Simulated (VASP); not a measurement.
# BiTe (R-3m) in VASP: a series of runs

The runs below take BiTe through relaxation of shape and atoms at fixed volume, with PBEsol.

Everything below comes from runs of VASP 6.6.1. Logs are shortened: lines on timing, memory, paths and dates and some standing lists are left out, and cuts for length are marked.

## Step 1: The cell of the first run

The structure is trigonal, space group R-3m (No. 166). The conventional cell has a = 4.862 Å, b = 4.862 Å, c = 9.898 Å, α = 90.00°, β = 90.00°, γ = 120.00°. Bi (site symmetry -3m) has 6 Te at 3.26 Å and 6 Bi at 4.33 Å within 4.4 Å. Te (site symmetry -3m) has 6 Bi at 3.26 Å and 6 Te at 4.33 Å within 4.4 Å.

## Step 2: Relaxation of shape and atoms at fixed volume, PBEsol (33.77 Å³/atom)

INCAR reads:

```
PREC = Accurate
ENCUT = 600
EDIFF = 1E-6
ISMEAR = 0
SIGMA = 0.1
LREAL = False
LASPH = True
NELM = 100
ALGO = Normal
ISIF = 4
LWAVE = False
LCHARG = False
GGA = PS
IBRION = 2
NSW = 50
EDIFFG = -0.01
```

KPOINTS reads:

```
regular mesh
0
Gamma
  12 12 12
```

POSCAR reads:

```
BiTe
1.0
    2.4308565436      1.4034556798      3.2993080453
   -2.4308565436      1.4034556798      3.2993080453
    0.0000000000     -2.8069113596      3.2993080453
Bi Te
1 1
Direct
    0.5000000000      0.5000000000      0.5000000000
    0.0000000000      0.0000000000      0.0000000000
```

Potentials or basis: VASP PAW PBE potentials, release 64 (Bi_d, Te).

Launch:

```sh
$ cat potpaw_PBE.64/Bi_d/POTCAR potpaw_PBE.64/Te/POTCAR > POTCAR
$ mpirun -np 1 vasp_std > vasp.out
```

OUTCAR:

```text
PREC = Accurate
   ENCUT = 600
   EDIFF = 1E-6
   ISMEAR = 0
   LREAL = False
   LASPH = True
   NELM = 100
   ISIF = 4
   GGA = PS
   IBRION = 2
   NSW = 50
   EDIFFG = -0.01

 ion  position               nearest neighbor table
   1  0.500  0.500  0.500-   2 3.26   2 3.26   2 3.26   2 3.26   2 3.26   2 3.26
   2  0.000  0.000  0.000-   1 3.26   1 3.26   1 3.26   1 3.26   1 3.26   1 3.26

  LATTYP: Found a trigonal (rhomboedric) cell.
 ALAT       =     4.3317646472
 COS(alpha) =     0.3701763707

  Lattice vectors:

 A1 = (   2.4308565436,   1.4034556798,   3.2993080453)
 A2 = (  -2.4308565436,   1.4034556798,   3.2993080453)
 A3 = (   0.0000000000,  -2.8069113596,   3.2993080453)

Analysis of symmetry for initial positions (statically):
=====================================================================
 Subroutine PRICEL returns:
 Original cell was already a primitive cell.

 Routine SETGRP: Setting up the symmetry group for a
 trigonal (rhombohedral) supercell.

 Subroutine GETGRP returns: Found 12 space group operations
 (whereof 12 operations were pure point group operations)
 out of a pool of 12 trial point group operations.

The static configuration has the point symmetry D_3d.

Analysis of symmetry for dynamics (positions and initial velocities):
=====================================================================
 Subroutine PRICEL returns:
 Original cell was already a primitive cell.

 Routine SETGRP: Setting up the symmetry group for a
 trigonal (rhombohedral) supercell.

 Subroutine GETGRP returns: Found 12 space group operations
 (whereof 12 operations were pure point group operations)
 out of a pool of 12 trial point group operations.

The dynamic configuration has the point symmetry D_3d.

 Subroutine INISYM returns: Found 12 space group operations
 (whereof 12 operations are pure point group operations),
 and found     1 'primitive' translations

----------------------------------------------------------------------------------------

                                     Primitive cell

  volume of cell :      67.5355

  direct lattice vectors                    reciprocal lattice vectors
     2.430856544  1.403455680  3.299308045     0.205688814  0.118754492  0.101031286
[... 105 lines left out ...]
     AMIX     =   0.40;   BMIX     =  1.00
     AMIX_MAG =   1.60;   BMIX_MAG =  1.00
  volume/ion in A,a.u.               =      33.77       227.88
  Fermi-wavevector in a.u.,A,eV,Ry     =   1.109100  2.095894 16.736553  1.230102
  Thomas-Fermi vector in A             =   2.245635
   LORBIT       =      0    0 simple, 1 ext, 2 COOP (PROOUT), +10 PAW based schemes
   GGA     = PS    functional components
   LHFCALC =     F    Hartree Fock is set to
   AEXX    =    0.0000 exact exchange contribution
   IVDW    =     0    specifies the selected vdW correction
   LEPSILON=     F    determine dielectric tensor
   LRPA    =     F    only Hartree local field effects (RPA)
 conjugate gradient relaxation of ions
 non-spin polarized calculation
 Gauss-broadening in eV      SIGMA  =   0.10
  energy-cutoff  :      600.00
  volume of cell :       67.54
 maximum number of plane-waves:      2274
   NGX = 17   NGY = 17   NGZ = 17

--------------------------------------- Ionic step        1  -------------------------------------------

 number of electron      21.0000004 magnetization

 Free energy of the ion-electron system (eV)
  ---------------------------------------------------
  ext. energy  EPLUGINS =         0.00000000
  ---------------------------------------------------
  free energy    TOTEN  =        -7.98283261 eV

  energy without entropy =       -7.97648852  energy(sigma->0) =       -7.97966057

------------------------ aborting loop because EDIFF is reached ----------------------------------------

  FORCE on cell =-STRESS in cart. coord.  units (eV):
  Direction    XX          YY          ZZ          XY          YZ          ZX
  --------------------------------------------------------------------------------------
  -------------------------------------------------------------------------------------
  Total       -1.1925498     -1.1925498     -1.0102763      0.0000000      0.0000000      0.0000000
  in kB      -28.2914348    -28.2914348    -23.9672711      0.0000000      0.0000000      0.0000000
  external PRESSURE =     -26.8500469 kB  Pullay stress =       0.0000000 kB
[... 59 lines left out ...]
--------------------------------------- Ionic step        3  -------------------------------------------

 number of electron      21.0000006 magnetization

 Free energy of the ion-electron system (eV)
  ---------------------------------------------------
  ext. energy  EPLUGINS =         0.00000000
  ---------------------------------------------------
  free energy    TOTEN  =        -7.98391000 eV

  energy without entropy =       -7.97703311  energy(sigma->0) =       -7.98047156

 E-fermi :   6.4992     XC(G=0):  -9.6247

 val. band max:        6.4942935537   @ k =   0.2500   0.1667   0.1667
 cond. band min:       6.5077935117   @ k =  -0.2500   0.1667  -0.0000
 fundamental gap:      0.0134999580
 Fermi energy:         6.4992420834

 k-point     1 :       0.0000    0.0000    0.0000
  band No.  band energies     occupation
      1     -16.6298      2.00000
      2     -16.6298      2.00000
      3     -16.6203      2.00000
      4     -16.6203      2.00000
      5     -16.6062      2.00000
      6      -6.9932      2.00000
      7      -1.7814      2.00000
      8       3.6096      2.00000
      9       3.6096      2.00000
     10       4.8687      2.00000
     11       8.3830      0.00000
     12       8.9710      0.00000
     13       8.9710      0.00000
     14      10.5574      0.00000
[... 377 lines left out ...]
      1     -16.6312      2.00000
      2     -16.6298      2.00000
      3     -16.6222      2.00000
      4     -16.6135      2.00000
      5     -16.6022      2.00000
      6      -5.0846      2.00000
      7      -4.6346      2.00000
      8       2.6537      2.00000
      9       4.1784      2.00000
     10       4.6478      2.00000
     11       6.5096      0.88382
     12       7.4038      0.00000
     13       8.2925      0.00000
     14      11.8206      0.00000

 [... further k-points ...]

------------------------ aborting loop because EDIFF is reached ----------------------------------------

  FORCE on cell =-STRESS in cart. coord.  units (eV):
  Direction    XX          YY          ZZ          XY          YZ          ZX
  --------------------------------------------------------------------------------------
  -------------------------------------------------------------------------------------
  Total       -1.0505940     -1.0505940     -1.0424835     -0.0000000      0.0000000      0.0000000
  in kB      -24.9237482    -24.9237482    -24.7313376     -0.0000000      0.0000000      0.0000000
  external PRESSURE =     -24.8596114 kB  Pullay stress =       0.0000000 kB
[... 17 lines left out ...]
  FREE ENERGIE OF THE ION-ELECTRON SYSTEM (eV)
  ---------------------------------------------------
  free  energy   TOTEN  =        -7.9839100005 eV

  energy  without entropy=       -7.9770331103  energy(sigma->0) =       -7.98047156

 reached required accuracy - stopping structural energy minimisation
```

OSZICAR:

```text
N       E                     dE             d eps       ncg     rms          rms(c)
DAV:   1     0.160461074227E+03    0.16046E+03   -0.10939E+04  5292   0.161E+03
DAV:   2     0.421253372728E+01   -0.15625E+03   -0.15419E+03  5598   0.382E+02
[... 18 lines left out ...]
DAV:   1    -0.799527994754E+01   -0.11982E-01   -0.56042E-01  5424   0.692E+00    0.562E-01
DAV:   2    -0.798793774115E+01    0.73422E-02   -0.15216E-02  5772   0.140E+00    0.337E-01
DAV:   3    -0.798388482521E+01    0.40529E-02   -0.86093E-03  5576   0.813E-01    0.399E-02
DAV:   4    -0.798391664232E+01   -0.31817E-04   -0.71479E-04  5766   0.290E-01    0.234E-02
DAV:   5    -0.798391050906E+01    0.61333E-05   -0.28343E-05  7758   0.647E-02    0.675E-03
DAV:   6    -0.798391000047E+01    0.50860E-06   -0.16832E-06  4762   0.186E-02
   3 F= -.79839100E+01 E0= -.79804716E+01  d E =-.107739E-02
```

Wall time 8 min (1 thread of Intel Xeon 8259CL, shared host); peak memory 0.4 GiB.

Results:

* Free energy: -7.9839 eV
* Energy gained by relaxing: 0.5 meV/atom
* Ionic steps: 3
* Pressure after relaxing: -2.5 GPa
* Band gap on the k mesh: zero (an odd number of electrons rules out a gap without spin polarisation)

Step by step:
```csv
step,energy change (eV),largest force (eV/Å),pressure (GPa),volume (Å³)
1,0.0000,0.0000,-2.69,67.54
2,-0.0005,0.0000,-2.61,67.54
3,-0.0011,0.0000,-2.49,67.54
```

Final structure:
```cif
data_structure
_symmetry_space_group_name_H-M 'P 1'
_symmetry_Int_Tables_number 1
_cell_length_a 4.3509
_cell_length_b 4.3509
_cell_length_c 4.3509
_cell_angle_alpha 67.483
_cell_angle_beta 67.483
_cell_angle_gamma 67.483
_cell_volume 67.54
loop_
_atom_site_label
_atom_site_type_symbol
_atom_site_fract_x
_atom_site_fract_y
_atom_site_fract_z
_atom_site_occupancy
Bi1 Bi 0.50000 0.50000 0.50000 1
Te1 Te 0.00000 0.00000 0.00000 1
```

Levels at points of the mesh, in eV from the Fermi level:
```csv
k point,band 7,band 8,band 9,band 10,band 11,band 12,band 13,band 14
"(0.00, 0.00, 0.00)",-8.28,-2.89,-2.89,-1.63,1.88,2.47,2.47,4.06
"(0.50, 0.00, 0.00)",-11.36,-1.85,-1.82,-1.06,-0.98,-0.62,0.25,6.70
"(0.50, 0.50, 0.00)",-9.98,-5.62,-4.46,-3.33,2.34,3.10,3.59,4.60
"(0.50, 0.50, 0.50)",-10.97,-2.32,-2.32,-2.21,-1.56,-1.25,-1.25,7.87
```

Caveat: the PAW data sets were made with another functional, which shifts forces and pressure a little; spin-orbit coupling is left out, which moves the levels of the heavy elements; an odd number of electrons without spin polarisation forces a metal; a magnetic or distorted state may lie lower.

(Continued in part 2 of 2.)

The gap in the log of VASP goes by the Fermi energy; the results here count the filled bands.